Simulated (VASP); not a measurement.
# GaWSe2N (an interface model) (r.sp) in VASP: single point with PBEsol

Aim: the single point of GaWSe2N (an interface model) (r.sp) with PBEsol.

Program: VASP 6.6.1. These are calculated values, not measurements. Logs are shortened: lines on timing, memory, paths and dates and some standing lists are left out, and cuts for length are marked.

### Step 1. The cell of the first run

The cell holds layers of an interface, 5 atoms: a = 3.239 Å, b = 3.239 Å, c = 21.560 Å, α = 90.00°, β = 90.00°, γ = 120.00°.

### Step 2. Single point, PBEsol

File INCAR:

```
SYSTEM = GaWSe2N
PREC = Accurate
ENCUT = 520
EDIFF = 1E-6
ISMEAR = 0
SIGMA = 0.04
LREAL = .FALSE.
LASPH = .TRUE.
NELM = 120
ALGO = Normal
ISIF = 2
LWAVE = .FALSE.
LCHARG = .FALSE.
LDIPOL = .TRUE.
IDIPOL = 3
DIPOL = 0.5 0.5 0.516
GGA = PS
NBANDS = 30
GGA_COMPAT = .FALSE.
NELMDL = -8
```

File KPOINTS:

```
regular mesh
0
G
  12 12 1
  0 0 0
```

File POSCAR:

```
GaWSe2N
1.0
    3.2387060409      0.0000000000      0.0000000000
   -1.6193530205      2.8048017068      0.0000000000
    0.0000000000      0.0000000000     21.5600000000
Se W Ga N
2 1 1 1
Direct
    0.6666666667      0.3333333333      0.3459982585
    0.6666666667      0.3333333333      0.5025166269
    0.3333333333      0.6666666667      0.4242565446
    0.3333333333      0.6666666667      0.6542372117
    0.0000000000      0.0000000000      0.6546240113
```

Potentials or basis: VASP PAW PBE potentials, release 64 (Se, W_sv, Ga_d, N).

Command:

```bash
$ cat potpaw_PBE.64/Se/POTCAR potpaw_PBE.64/W_sv/POTCAR potpaw_PBE.64/Ga_d/POTCAR potpaw_PBE.64/N/POTCAR > POTCAR
$ mpirun -np 1 vasp_std > vasp.out
```

OUTCAR:

```text
SYSTEM = GaWSe2N
   PREC = Accurate
   ENCUT = 520
   EDIFF = 1E-6
   ISMEAR = 0
   LREAL = .FALSE.
   LASPH = .TRUE.
   NELM = 120
   ISIF = 2
   GGA = PS
   NELMDL = -8

 ion  position               nearest neighbor table
   1  0.667  0.333  0.346-   3 2.52   3 2.52   3 2.52
   2  0.667  0.333  0.503-   3 2.52   3 2.52   3 2.52
   3  0.333  0.667  0.424-   1 2.52   1 2.52   1 2.52   2 2.52   2 2.52   2 2.52
   4  0.333  0.667  0.654-   5 1.87   5 1.87   5 1.87
   5  0.000  0.000  0.655-   4 1.87   4 1.87   4 1.87

  LATTYP: Found a hexagonal cell.
 ALAT       =     3.2387060409
 C/A-ratio  =     6.6569795862

  Lattice vectors:

 A1 = (   3.2387060409,   0.0000000000,   0.0000000000)
 A2 = (  -1.6193530205,   2.8048017068,   0.0000000000)
 A3 = (   0.0000000000,   0.0000000000,  21.5600000000)

Analysis of symmetry for initial positions (statically):
=====================================================================
 Subroutine PRICEL returns:
 Original cell was already a primitive cell.

 Routine SETGRP: Setting up the symmetry group for a
 hexagonal supercell.

 Subroutine GETGRP returns: Found  6 space group operations
 (whereof  6 operations were pure point group operations)
 out of a pool of 24 trial point group operations.

The static configuration has the point symmetry C_3v.

Analysis of symmetry for dynamics (positions and initial velocities):
=====================================================================
 Subroutine PRICEL returns:
 Original cell was already a primitive cell.

 Routine SETGRP: Setting up the symmetry group for a
 hexagonal supercell.

 Subroutine GETGRP returns: Found  6 space group operations
 (whereof  6 operations were pure point group operations)
 out of a pool of 24 trial point group operations.

The dynamic configuration has the point symmetry C_3v.

 Subroutine INISYM returns: Found  6 space group operations
 (whereof  6 operations are pure point group operations),
 and found     1 'primitive' translations

----------------------------------------------------------------------------------------

                                     Primitive cell

  volume of cell :     195.8495

  direct lattice vectors                    reciprocal lattice vectors
     3.238706041  0.000000000  0.000000000     0.308765287  0.178265722  0.000000000
    -1.619353020  2.804801707  0.000000000     0.000000000  0.356531443  0.000000000
     0.000000000  0.000000000 21.560000000     0.000000000  0.000000000  0.046382189

  length of vectors
     3.238706041  3.238706041 21.560000000     0.356531443  0.356531443  0.046382189

  position of ions in fractional coordinates (direct lattice)
     0.666666667  0.333333333  0.345998259
     0.666666667  0.333333333  0.502516627
     0.333333333  0.666666667  0.424256545
     0.333333333  0.666666667  0.654237212
     0.000000000  0.000000000  0.654624011

  ion indices of the primitive-cell ions
   primitive index   ion index
                 1           1
                 2           2
                 3           3
                 4           4
                 5           5

----------------------------------------------------------------------------------------

 KPOINTS: regular mesh

Automatic generation of k-mesh.
 Grid dimensions read from file:
 generate k-points for:   12   12    1

 Generating k-lattice:

  Cartesian coordinates                     Fractional coordinates (reciprocal lattice)
     0.025730441  0.014855477  0.000000000     0.083333333 -0.000000000  0.000000000
     0.000000000  0.029710954  0.000000000     0.000000000  0.083333333  0.000000000
     0.000000000  0.000000000  0.046382189     0.000000000  0.000000000  1.000000000

  Length of vectors
     0.029710954  0.029710954  0.046382189

  Shift w.r.t. Gamma in fractional coordinates (k-lattice)
     0.000000000  0.000000000  0.000000000

 Subroutine IBZKPT returns following result:
 ===========================================

 Found     19 irreducible k-points:

 Following reciprocal coordinates:
            Coordinates               Weight
  0.000000  0.000000  0.000000      1.000000
  0.083333 -0.000000  0.000000      6.000000
  0.166667 -0.000000  0.000000      6.000000
  0.250000  0.000000  0.000000      6.000000
  0.333333  0.000000  0.000000      6.000000
  0.416667  0.000000  0.000000      6.000000
[... 11 lines left out ...]
  0.333333  0.250000  0.000000     12.000000
  0.333333  0.333333  0.000000      2.000000
   k-points           NKPTS =     19   k-points in BZ     NKDIM =     19   number of bands    NBANDS=     30
   number of dos      NEDOS =    301   number of ions     NIONS =      5
   total plane-waves  NPLWV =  92160
   dimension x,y,z NGX =    24 NGY =   24 NGZ =  160
   dimension x,y,z NGXF=    48 NGYF=   48 NGZF=  320
   ions per type =               2   1   1   1
   NGX,Y,Z   is equivalent  to a cutoff of  12.32, 12.32, 12.34 a.u.
   NGXF,Y,Z  is equivalent  to a cutoff of  24.64, 24.64, 24.67 a.u.
 SYSTEM =  GaWSe2N
   PREC   = accura    normal or accurate (medium, high low for compatibility)
   ISTART =      0    job   : 0-new  1-cont  2-samecut
   ICHARG =      2    charge: 1-file 2-atom 10-const
   ISPIN  =      1    spin polarized calculation?
   LNONCOLLINEAR =      F non collinear calculations
   LSORBIT =      F    spin-orbit coupling
   LASPH  =      T    aspherical Exc in radial PAW
   ENCUT  =  520.0 eV  38.22 Ry    6.18 a.u.   6.02  6.02 40.09*2*pi/ulx,y,z
   NELM   =    120;   NELMIN=  2; NELMDL= -8     # of ELM steps
   EDIFF  = 0.1E-05   stopping-criterion for ELM
   LREAL  =      F    real-space projection
   EDIFFG = 0.1E-04   stopping-criterion for IOM
   NSW    =      0    number of steps for IOM
   IBRION =     -1    ionic relax: 0-MD 1-quasi-New 2-CG
   NFREE  =      0    steps in history (QN), initial steepest desc. (CG)
   ISIF   =      2    stress and relaxation
   ISYM   =      2    0-nonsym 1-usesym 2-fastsym
   POTIM  = 0.5000    time-step for ionic-motion
   TEBEG  =    0.0;   TEEND  =   0.0 temperature during run
   PSTRESS=    0.0 pullay stress
   NELECT =      44.0000    total number of electrons
   NUPDOWN=      -1.0000    fix difference up-down
   EMIN   =  10.00;   EMAX   =-10.00  energy-range for DOS
   EFERMI =   0.00;   METHOD = LEGACY
   ISMEAR =     0;   SIGMA  =   0.04  broadening in eV -4-tet -1-fermi 0-gaus
   EFERMI_NEDOS =   21; number of points for ismear=-14 and -15
   IALGO  =     38    algorithm
   IMIX   =      4    mixing-type and parameters
     AMIX     =   0.40;   BMIX     =  1.00
     AMIX_MAG =   1.60;   BMIX_MAG =  1.00
  volume/ion in A,a.u.               =      39.17       264.33
  Fermi-wavevector in a.u.,A,eV,Ry     =   0.995218  1.880689 13.476012  0.990459
  Thomas-Fermi vector in A             =   2.127223
   LORBIT       =      0    0 simple, 1 ext, 2 COOP (PROOUT), +10 PAW based schemes
   GGA     = PS    functional components
   LHFCALC =     F    Hartree Fock is set to
   AEXX    =    0.0000 exact exchange contribution
   IVDW    =     0    specifies the selected vdW correction
   LEPSILON=     F    determine dielectric tensor
   LRPA    =     F    only Hartree local field effects (RPA)
 non-spin polarized calculation
 Gauss-broadening in eV      SIGMA  =   0.04
  energy-cutoff  :      520.00
  volume of cell :      195.85
 maximum number of plane-waves:      5352
   NGX = 13   NGY = 13   NGZ = 81

 dipolmoment           0.000000      0.000000      0.001138 electrons x Angstroem

 number of electron      43.9999987 magnetization

 dipolmoment           0.000000      0.000000     -0.006527 electrons x Angstroem

 Free energy of the ion-electron system (eV)
  ---------------------------------------------------
  ext. energy  EPLUGINS =         0.00000000
  ---------------------------------------------------
  free energy    TOTEN  =       -35.49496821 eV

  energy without entropy =      -35.49496821  energy(sigma->0) =      -35.49496821

 E-fermi :  -0.1363     XC(G=0):  -5.3749

 val. band max:       -0.4195613952   @ k =   0.3333   0.3333   0.0000
 cond. band min:       1.1909869724   @ k =   0.1667   0.1667   0.0000
 fundamental gap:      1.6105483676
 Fermi energy:        -0.1363499669

 k-point     1 :       0.0000    0.0000    0.0000
  band No.  band energies     occupation
      1     -74.3638      2.00000
      2     -38.6546      2.00000
      3     -38.4669      2.00000
      4     -38.4669      2.00000
      5     -16.0902      2.00000
      6     -15.4549      2.00000
[... 22 lines left out ...]
     29       4.1924      0.00000
     30       4.9874      0.00000

 k-point     2 :       0.0833   -0.0000    0.0000
  band No.  band energies     occupation
      1     -74.3629      2.00000
      2     -38.6510      2.00000
      3     -38.4858      2.00000
      4     -38.4713      2.00000
      5     -16.0390      2.00000
      6     -15.3432      2.00000
[... 22 lines left out ...]
     29       4.3856      0.00000
     30       5.3823      0.00000

 k-point     3 :       0.1667   -0.0000    0.0000
  band No.  band energies     occupation
      1     -74.3605      2.00000
      2     -38.6411      2.00000
      3     -38.5371      2.00000
      4     -38.4834      2.00000
      5     -15.9039      2.00000
      6     -15.0218      2.00000
[... 22 lines left out ...]
     29       4.7933      0.00000
     30       5.7131      0.00000

 k-point     4 :       0.2500    0.0000    0.0000
  band No.  band energies     occupation
      1     -74.3573      2.00000
      2     -38.6276      2.00000
      3     -38.6065      2.00000
      4     -38.4997      2.00000
      5     -15.7357      2.00000
      6     -14.5351      2.00000
[... 451 lines left out ...]
     29       6.1503      0.00000
     30       7.0592      0.00000

 k-point    18 :       0.3333    0.2500    0.0000
  band No.  band energies     occupation
      1     -74.3495      2.00000
      2     -38.6950      2.00000
      3     -38.6123      2.00000
      4     -38.5955      2.00000
      5     -15.4162      2.00000
      6     -14.2841      2.00000
[... 22 lines left out ...]
     29       6.1244      0.00000
     30       6.7964      0.00000

 k-point    19 :       0.3333    0.3333    0.0000
  band No.  band energies     occupation
      1     -74.3491      2.00000
      2     -38.6730      2.00000
      3     -38.6458      2.00000
      4     -38.5936      2.00000
      5     -15.3978      2.00000
      6     -14.2873      2.00000
[... 22 lines left out ...]
     29       6.1603      0.00000
     30       6.4373      0.00000

------------------------ aborting loop because EDIFF is reached ----------------------------------------

 vacuum level on the upper side and lower side of the slab       (xc-potential included)        -0.069         0.057

  FORCE on cell =-STRESS in cart. coord.  units (eV):
  Direction    XX          YY          ZZ          XY          YZ          ZX
  --------------------------------------------------------------------------------------
  -------------------------------------------------------------------------------------
  Total       -0.8384055     -0.8384055      0.1047345      0.0000000     -0.0000000      0.0000000
  in kB       -6.8587071     -6.8587071      0.8567971      0.0000000     -0.0000000      0.0000000
  external PRESSURE =      -4.2868724 kB  Pullay stress =       0.0000000 kB

 VOLUME and BASIS-vectors are now :
 -----------------------------------------------------------------------------
  energy-cutoff  :      520.00
  volume of cell :      195.85
      direct lattice vectors                 reciprocal lattice vectors
     3.238706041  0.000000000  0.000000000     0.308765287  0.178265722  0.000000000
    -1.619353020  2.804801707  0.000000000     0.000000000  0.356531443  0.000000000
     0.000000000  0.000000000 21.560000000     0.000000000  0.000000000  0.046382189

 POSITION                                       TOTAL-FORCE (eV/Angst)
 -----------------------------------------------------------------------------------
      1.61935      0.93493      7.45972         0.000000     -0.000000     -0.030246
      1.61935      0.93493     10.83426         0.000000     -0.000000      0.026777
     -0.00000      1.86987      9.14697         0.000000     -0.000000     -0.002362
     -0.00000      1.86987     14.10535         0.000000     -0.000000     -0.028600
      0.00000      0.00000     14.11369        -0.000000      0.000000      0.034431
 -----------------------------------------------------------------------------------
    total drift:                               -0.000005      0.000003     -0.001623

  FREE ENERGIE OF THE ION-ELECTRON SYSTEM (eV)
  ---------------------------------------------------
  free  energy   TOTEN  =       -35.4949682132 eV

  energy  without entropy=      -35.4949682132  energy(sigma->0) =      -35.49496821

 vacuum level on the upper side and lower side of the slab         4.518         4.643
```

Wall time 4.8 min (1 thread of AMD EPYC 7R43 (Zen 3), shared host); peak memory 0.33 GiB.

What came out:

| Item | Value |
| --- | --- |
| Free energy | -35.4950 eV |
| Largest force | 0.034 eV/Å |
| Band gap on the k mesh | 1.61 eV, indirect (least direct gap 1.80 eV) |

Forces on the atoms (eV/Å):
```
Se   0.000  0.000 -0.030
Se   0.000  0.000  0.027
W    0.000  0.000 -0.002
Ga   0.000  0.000 -0.029
N    0.000  0.000  0.034
```

Caveat: the PAW data sets were made with another functional, which shifts forces and pressure a little; spin-orbit coupling is left out, which moves the levels of the heavy elements.
